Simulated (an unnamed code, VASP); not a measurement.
Re: VASP beside the unnamed code

INCAR

```
PREC = Accurate
ENCUT = 500
EDIFF = 1E-7
ISMEAR = -1
SIGMA = 0.1
LREAL = F
LASPH = T
NELM = 300
ALGO = All
ISIF = 3
LWAVE = F
LCHARG = F
GGA = RE
IBRION = 2
NSW = 80
EDIFFG = -0.01
GGA_COMPAT = F
NELMIN = 4
ISEARCH = 1
KPAR = 4
```

Contents of KPOINTS:

```
Automatic mesh
0
Gamma
  14 14 14
```

The input POSCAR:

```
Re
1.0
    0.0000000000      1.9449117208      1.9449117208
    1.9449117208      0.0000000000      1.9449117208
    1.9449117208      1.9449117208      0.0000000000
Re
1
Direct
    0.0000000000      0.0000000000      0.0000000000
```

Input for the unnamed code:

```yaml
crystal:
  lattice:
    - [0.0, 1.9449117208, 1.9449117208]
    - [1.9449117208, 0.0, 1.9449117208]
    - [1.9449117208, 1.9449117208, 0.0]
  atoms:
    - { symbol: Re, position: [0.0, 0.0, 0.0] }
hamiltonian:
  xc: revpbe
  pseudopotentials:
    kind: paw
    paw:
      Re: "pseudopotentials/Re.paw"
basis:
  ecutwfc: 420
  fft_grid_basis: typed
kpoints:
  mp_grid: { grid: [14, 14, 14], shift: [0, 0, 0] }
magnetization:
  spin_polarized: false
scf:
  occupations: { method: fermi_dirac, width: 0.1 }
relax:
  max_steps: 60
  f_tol: 0.01
  cell: {}
```

Alike in both runs: task relaxation of cell and atoms; functional revPBE; k mesh 14 × 14 × 14; occupations fermi-dirac, width 0.1 eV; no spin polarisation.

|  | VASP | unnamed code |
| --- | --- | --- |
| version | VASP 6.6.1 | unnamed code |
| potentials or method | VASP PAW PBE potentials, release 64 (Re) | plane waves (420 eV) with PAW, scalar-relativistic |
| plane-wave cutoff (eV) | 500 | 420 |
| valence electrons in the cell | 7 | 15 |

VASP gave:

* relaxed volume (Å³/atom): 15.09
* relaxed length of the cell vector where the two differ most in proportion (Å): 2.774

Question: Which values does the unnamed code return?

Answer: Relaxed volume (Å³/atom): 15.12; relaxed length of the cell vector where the two differ most in proportion (Å): 2.776.

VASP's potentials were made for PBE, not for revPBE. VASP's potentials hold 7 valence electrons a cell and the unnamed code's 15, so a difference there can come from the potentials and not from the codes.

Neither program's run includes spin-orbit coupling.
